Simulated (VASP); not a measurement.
# NbAlF3 (I-4m2) in VASP: single point with PBE

Aim: the single point of NbAlF3 with PBE.

Program: VASP 6.6.1. These are calculated values, not measurements. Logs are shortened: lines on timing, memory, paths and dates and some standing lists are left out, and cuts for length are marked.

## (1) The cell of the first run

The structure is tetragonal, space group I-4m2 (No. 119). Conventional cell: a = 4.334 Å, b = 4.334 Å, c = 7.296 Å, α = 90.00°, β = 90.00°, γ = 90.00°. Al (site symmetry -4m2) has 8 F at 2.27 to 2.83 Å and 4 Nb at 3.06 Å within 3.1 Å. Nb (site symmetry -4m2) has 8 F at 2.27 to 2.83 Å and 4 Al at 3.06 Å within 3.1 Å. Within 3.0 Å of F (site symmetry 2mm) lie 2 Al at 2.27 Å and 2 Nb at 2.27 Å and 2 F at 2.32 to 2.49 Å. Within 3.3 Å of F (site symmetry -4m2) lie 10 F at 2.49 to 3.28 Å and 4 Al at 2.83 Å and 4 Nb at 2.83 Å.

The cell was generated, and may not be a known phase.

## (2) Single point, PBE

Input file INCAR:

```
SYSTEM = NbAlF3
PREC = Accurate
ENCUT = 600
EDIFF = 1E-6
ISMEAR = 0
SIGMA = 0.2
LREAL = .False.
LASPH = .True.
NELM = 120
ALGO = Normal
ISIF = 2
LWAVE = .False.
LCHARG = .False.
GGA = PE
NBANDS = 26
GGA_COMPAT = .False.
```

Input file KPOINTS:

```
regular mesh
0
Gamma
  5 5 5
  0 0 0
```

Input file POSCAR:

```
NbAlF3
1.0
   -2.1671538404      2.1671538404      3.6481398972
    2.1671538404     -2.1671538404      3.6481398972
    2.1671538404      2.1671538404     -3.6481398972
Al Nb F
1 1 3
Direct
    0.0000000000      0.0000000000      0.0000000000
    0.5000000000      0.5000000000      0.0000000000
    1.0908349810      0.5908349810      0.5000000000
    0.4091650190     -0.0908349810      0.5000000000
    0.7500000000      0.2500000000      0.5000000000
```

Potentials or basis: VASP PAW PBE potentials, release 64 (Al, Nb_sv, F).

Command:

```sh
$ cat potpaw_PBE.64/Al/POTCAR potpaw_PBE.64/Nb_sv/POTCAR potpaw_PBE.64/F/POTCAR > POTCAR
$ mpirun -np 1 vasp_std > vasp.out
```

OUTCAR:

```text
SYSTEM = NbAlF3
   PREC = Accurate
   ENCUT = 600
   EDIFF = 1E-6
   ISMEAR = 0
   LREAL = .False.
   LASPH = .True.
   NELM = 120
   ISIF = 2
   GGA = PE

 ion  position               nearest neighbor table
   1  0.000  0.000  0.000-   3 2.27   4 2.27   3 2.27   4 2.27   2 3.06   2 3.06   2 3.06   2 3.06

   2  0.500  0.500  0.000-   3 2.27   4 2.27   3 2.27   4 2.27   1 3.06   1 3.06   1 3.06   1 3.06

   3  0.091  0.591  0.500-   1 2.27   2 2.27   1 2.27   2 2.27
   4  0.409  0.909  0.500-   1 2.27   2 2.27   1 2.27   2 2.27
   5  0.750  0.250  0.500-

  LATTYP: Found a body centered tetragonal cell.
 ALAT       =     4.3343076808
 C/A-ratio  =     1.6833783690

  Lattice vectors:

 A1 = (  -2.1671538404,   2.1671538404,   3.6481398972)
 A2 = (   2.1671538404,  -2.1671538404,   3.6481398972)
 A3 = (   2.1671538404,   2.1671538404,  -3.6481398972)

Analysis of symmetry for initial positions (statically):
=====================================================================
 Subroutine PRICEL returns:
 Original cell was already a primitive cell.

 Routine SETGRP: Setting up the symmetry group for a
 body centered tetragonal supercell.

 Subroutine GETGRP returns: Found  8 space group operations
 (whereof  8 operations were pure point group operations)
 out of a pool of 16 trial point group operations.

The static configuration has the point symmetry D_2d.

Analysis of symmetry for dynamics (positions and initial velocities):
=====================================================================
 Subroutine PRICEL returns:
 Original cell was already a primitive cell.

 Routine SETGRP: Setting up the symmetry group for a
 body centered tetragonal supercell.

 Subroutine GETGRP returns: Found  8 space group operations
 (whereof  8 operations were pure point group operations)
 out of a pool of 16 trial point group operations.

The dynamic configuration has the point symmetry D_2d.

 Subroutine INISYM returns: Found  8 space group operations
 (whereof  8 operations are pure point group operations),
 and found     1 'primitive' translations

----------------------------------------------------------------------------------------

                                     Primitive cell

  volume of cell :      68.5348

  direct lattice vectors                    reciprocal lattice vectors
    -2.167153840  2.167153840  3.648139897     0.000000000  0.230717354  0.137056148
     2.167153840 -2.167153840  3.648139897     0.230717354  0.000000000  0.137056148
     2.167153840  2.167153840 -3.648139897     0.230717354  0.230717354  0.000000000

  length of vectors
     4.764665387  4.764665387  4.764665387     0.268355893  0.268355893  0.326283611

  position of ions in fractional coordinates (direct lattice)
     0.000000000  0.000000000  0.000000000
     0.500000000  0.500000000  0.000000000
     0.090834981  0.590834981  0.500000000
     0.409165019  0.909165019  0.500000000
     0.750000000  0.250000000  0.500000000

  ion indices of the primitive-cell ions
   primitive index   ion index
                 1           1
                 2           2
                 3           3
                 4           4
                 5           5

----------------------------------------------------------------------------------------

 KPOINTS: regular mesh

Automatic generation of k-mesh.
 Grid dimensions read from file:
 generate k-points for:    5    5    5

 Generating k-lattice:

  Cartesian coordinates                     Fractional coordinates (reciprocal lattice)
     0.000000000  0.046143471  0.027411230     0.200000000  0.000000000  0.000000000
     0.046143471  0.000000000  0.027411230     0.000000000  0.200000000  0.000000000
     0.046143471  0.046143471  0.000000000     0.000000000  0.000000000  0.200000000

  Length of vectors
     0.053671179  0.053671179  0.065256722

  Shift w.r.t. Gamma in fractional coordinates (k-lattice)
     0.000000000  0.000000000  0.000000000

 Subroutine IBZKPT returns following result:
 ===========================================

 Found     18 irreducible k-points:

 Following reciprocal coordinates:
            Coordinates               Weight
  0.000000  0.000000  0.000000      1.000000
  0.200000 -0.000000  0.000000      8.000000
  0.400000 -0.000000  0.000000      8.000000
  0.200000  0.200000  0.000000      8.000000
  0.400000  0.200000  0.000000     16.000000
 -0.400000  0.200000 -0.000000     16.000000
[... 10 lines left out ...]
 -0.400000  0.400000  0.400000      4.000000
 -0.400000 -0.400000  0.400000      2.000000
   k-points           NKPTS =     18   k-points in BZ     NKDIM =     18   number of bands    NBANDS=     26
   number of dos      NEDOS =    301   number of ions     NIONS =      5
   total plane-waves  NPLWV =  64000
   dimension x,y,z NGX =    40 NGY =   40 NGZ =   40
   dimension x,y,z NGXF=    80 NGYF=   80 NGZF=   80
   ions per type =               1   1   3
   NGX,Y,Z   is equivalent  to a cutoff of  13.96, 13.96, 13.96 a.u.
   NGXF,Y,Z  is equivalent  to a cutoff of  27.91, 27.91, 27.91 a.u.
 SYSTEM =  NbAlF3
   PREC   = accura    normal or accurate (medium, high low for compatibility)
   ISTART =      0    job   : 0-new  1-cont  2-samecut
   ICHARG =      2    charge: 1-file 2-atom 10-const
   ISPIN  =      1    spin polarized calculation?
   LNONCOLLINEAR =      F non collinear calculations
   LSORBIT =      F    spin-orbit coupling
   LASPH  =      T    aspherical Exc in radial PAW
   ENCUT  =  600.0 eV  44.10 Ry    6.64 a.u.   9.52  9.52  9.52*2*pi/ulx,y,z
   NELM   =    120;   NELMIN=  2; NELMDL= -5     # of ELM steps
   EDIFF  = 0.1E-05   stopping-criterion for ELM
   LREAL  =      F    real-space projection
   EDIFFG = 0.1E-04   stopping-criterion for IOM
   NSW    =      0    number of steps for IOM
   IBRION =     -1    ionic relax: 0-MD 1-quasi-New 2-CG
   NFREE  =      0    steps in history (QN), initial steepest desc. (CG)
   ISIF   =      2    stress and relaxation
   ISYM   =      2    0-nonsym 1-usesym 2-fastsym
   POTIM  = 0.5000    time-step for ionic-motion
   TEBEG  =    0.0;   TEEND  =   0.0 temperature during run
   PSTRESS=    0.0 pullay stress
   NELECT =      37.0000    total number of electrons
   NUPDOWN=      -1.0000    fix difference up-down
   EMIN   =  10.00;   EMAX   =-10.00  energy-range for DOS
   EFERMI =   0.00;   METHOD = LEGACY
   ISMEAR =     0;   SIGMA  =   0.20  broadening in eV -4-tet -1-fermi 0-gaus
   EFERMI_NEDOS =   21; number of points for ismear=-14 and -15
   IALGO  =     38    algorithm
   IMIX   =      4    mixing-type and parameters
     AMIX     =   0.40;   BMIX     =  1.00
     AMIX_MAG =   1.60;   BMIX_MAG =  1.00
  volume/ion in A,a.u.               =      13.71        92.50
  Fermi-wavevector in a.u.,A,eV,Ry     =   1.333025  2.519053 24.176963  1.776957
  Thomas-Fermi vector in A             =   2.461915
   LORBIT       =      0    0 simple, 1 ext, 2 COOP (PROOUT), +10 PAW based schemes
   GGA     = PE    functional components
   LHFCALC =     F    Hartree Fock is set to
   AEXX    =    0.0000 exact exchange contribution
   IVDW    =     0    specifies the selected vdW correction
   LEPSILON=     F    determine dielectric tensor
   LRPA    =     F    only Hartree local field effects (RPA)
 non-spin polarized calculation
 Gauss-broadening in eV      SIGMA  =   0.20
  energy-cutoff  :      600.00
  volume of cell :       68.53
 maximum number of plane-waves:      2319
 NGX is ok and might be reduce to    40

 number of electron      37.0000001 magnetization

 Free energy of the ion-electron system (eV)
  ---------------------------------------------------
  ext. energy  EPLUGINS =         0.00000000
  ---------------------------------------------------
  free energy    TOTEN  =       -24.80845395 eV

  energy without entropy =      -24.72193266  energy(sigma->0) =      -24.76519330

 E-fermi :   6.2991     XC(G=0): -10.4050

 val. band max:        6.2871088855   @ k =  -0.4000  -0.4000   0.4000
 cond. band min:       6.3446533521   @ k =  -0.2000   0.2000   0.2000
 fundamental gap:      0.0575444665
 Fermi energy:         6.2990722020

 k-point     1 :       0.0000    0.0000    0.0000
  band No.  band energies     occupation
      1     -49.9091      2.00000
      2     -26.0512      2.00000
      3     -25.9206      2.00000
      4     -25.9205      2.00000
      5     -19.5187      2.00000
      6     -19.0023      2.00000
[... 18 lines left out ...]
     25      11.3372      0.00000
     26      12.2319      0.00000

 k-point     2 :       0.2000   -0.0000    0.0000
  band No.  band energies     occupation
      1     -49.9087      2.00000
      2     -26.0516      2.00000
      3     -25.9554      2.00000
      4     -25.9203      2.00000
      5     -19.4490      2.00000
      6     -18.9851      2.00000
[... 18 lines left out ...]
     25      11.6950      0.00000
     26      13.6676      0.00000

 k-point     3 :       0.4000   -0.0000    0.0000
  band No.  band energies     occupation
      1     -49.9081      2.00000
      2     -26.0509      2.00000
      3     -26.0119      2.00000
      4     -25.9200      2.00000
      5     -19.3479      2.00000
      6     -18.9462      2.00000
[... 18 lines left out ...]
     25      12.7177      0.00000
     26      12.7879      0.00000

 k-point     4 :       0.2000    0.2000    0.0000
  band No.  band energies     occupation
      1     -49.9083      2.00000
      2     -26.0527      2.00000
      3     -25.9572      2.00000
      4     -25.9531      2.00000
      5     -19.3612      2.00000
      6     -18.9862      2.00000
[... 18 lines left out ...]
     25      11.6147      0.00000
     26      12.7330      0.00000

 k-point     5 :       0.4000    0.2000    0.0000
  band No.  band energies     occupation
      1     -49.9078      2.00000
      2     -26.0502      2.00000
      3     -26.0112      2.00000
      4     -25.9543      2.00000
      5     -19.2774      2.00000
      6     -18.9317      2.00000
[... 18 lines left out ...]
     25      11.6188      0.00000
     26      13.0009      0.00000

 k-point     6 :      -0.4000    0.2000   -0.0000
  band No.  band energies     occupation
      1     -49.9079      2.00000
      2     -26.0480      2.00000
      3     -26.0117      2.00000
      4     -25.9538      2.00000
      5     -19.3058      2.00000
      6     -18.9043      2.00000
[... 253 lines left out ...]
 k-point    15 :      -0.2000   -0.4000    0.2000
  band No.  band energies     occupation
      1     -49.9086      2.00000
      2     -26.0572      2.00000
      3     -25.9562      2.00000
      4     -25.9213      2.00000
      5     -19.3716      2.00000
      6     -19.0520      2.00000
[... 18 lines left out ...]
     25      11.7334      0.00000
     26      12.1908      0.00000

 k-point    16 :      -0.2000   -0.2000    0.2000
  band No.  band energies     occupation
      1     -49.9090      2.00000
      2     -26.0554      2.00000
      3     -25.9213      2.00000
      4     -25.9212      2.00000
      5     -19.4601      2.00000
      6     -19.0556      2.00000
[... 18 lines left out ...]
     25      11.3740      0.00000
     26      12.4488      0.00000

 k-point    17 :      -0.4000    0.4000    0.4000
  band No.  band energies     occupation
      1     -49.9085      2.00000
      2     -26.0606      2.00000
      3     -25.9568      2.00000
      4     -25.9219      2.00000
      5     -19.3354      2.00000
      6     -19.0740      2.00000
[... 18 lines left out ...]
     25      11.7546      0.00000
     26      12.2431      0.00000

 k-point    18 :      -0.4000   -0.4000    0.4000
  band No.  band energies     occupation
      1     -49.9088      2.00000
      2     -26.0623      2.00000
      3     -25.9224      2.00000
      4     -25.9224      2.00000
      5     -19.3699      2.00000
      6     -19.1246      2.00000
[... 18 lines left out ...]
     25      11.4300      0.00000
     26      11.4300      0.00000

------------------------ aborting loop because EDIFF is reached ----------------------------------------

  FORCE on cell =-STRESS in cart. coord.  units (eV):
  Direction    XX          YY          ZZ          XY          YZ          ZX
  --------------------------------------------------------------------------------------
  -------------------------------------------------------------------------------------
  Total       -0.1672673     -0.1672673     -0.3426579      0.0000000      0.0000000      0.0000000
  in kB       -3.9103064     -3.9103064     -8.0105130      0.0000000      0.0000000      0.0000000
  external PRESSURE =      -5.2770419 kB  Pullay stress =       0.0000000 kB

 VOLUME and BASIS-vectors are now :
 -----------------------------------------------------------------------------
  energy-cutoff  :      600.00
  volume of cell :       68.53
      direct lattice vectors                 reciprocal lattice vectors
    -2.167153840  2.167153840  3.648139897     0.000000000  0.230717354  0.137056148
     2.167153840 -2.167153840  3.648139897     0.230717354  0.000000000  0.137056148
     2.167153840  2.167153840 -3.648139897     0.230717354  0.230717354  0.000000000

 POSITION                                       TOTAL-FORCE (eV/Angst)
 -----------------------------------------------------------------------------------
      0.00000      0.00000      0.00000         0.000000     -0.000000      0.000000
      0.00000      0.00000      3.64814         0.000000     -0.000000      0.000000
      2.16715      0.00000      0.66276        -0.000000      0.000000     -0.035451
      2.16715      0.00000      2.98538        -0.000000      0.000000      0.035451
      0.00000      2.16715      1.82407         0.000000     -0.000000      0.000000
 -----------------------------------------------------------------------------------
    total drift:                               -0.000000      0.000000      0.000000

  FREE ENERGIE OF THE ION-ELECTRON SYSTEM (eV)
  ---------------------------------------------------
  free  energy   TOTEN  =       -24.8084539503 eV

  energy  without entropy=      -24.7219326575  energy(sigma->0) =      -24.76519330
```

Run time: 82 s. Hardware: 1 thread of Intel Xeon 8481C, shared host; peak memory 0.25 GiB.

Results:

* Free energy: -24.8085 eV
* Pressure: -0.5 GPa
* Largest force: 0.035 eV/Å
* Band gap on the k mesh: zero (an odd number of electrons rules out a gap without spin polarisation)

Forces on the atoms (eV/Å):
```
Al   0.000  0.000  0.000
Nb   0.000  0.000  0.000
F    0.000  0.000 -0.035
F    0.000  0.000  0.035
F    0.000  0.000  0.000
```

Levels at points of the mesh, in eV from the Fermi level:
```csv
k point,band 15,band 16,band 17,band 18,band 19,band 20,band 21,band 22
"(0.00, 0.00, 0.00)",-5.32,-4.23,-3.66,-0.88,0.27,1.07,1.07,1.73
```

Caveat: an odd number of electrons without spin polarisation forces a metal; a magnetic or distorted state may lie lower.

The gap in the log of VASP goes by the Fermi energy; the results here count the filled bands.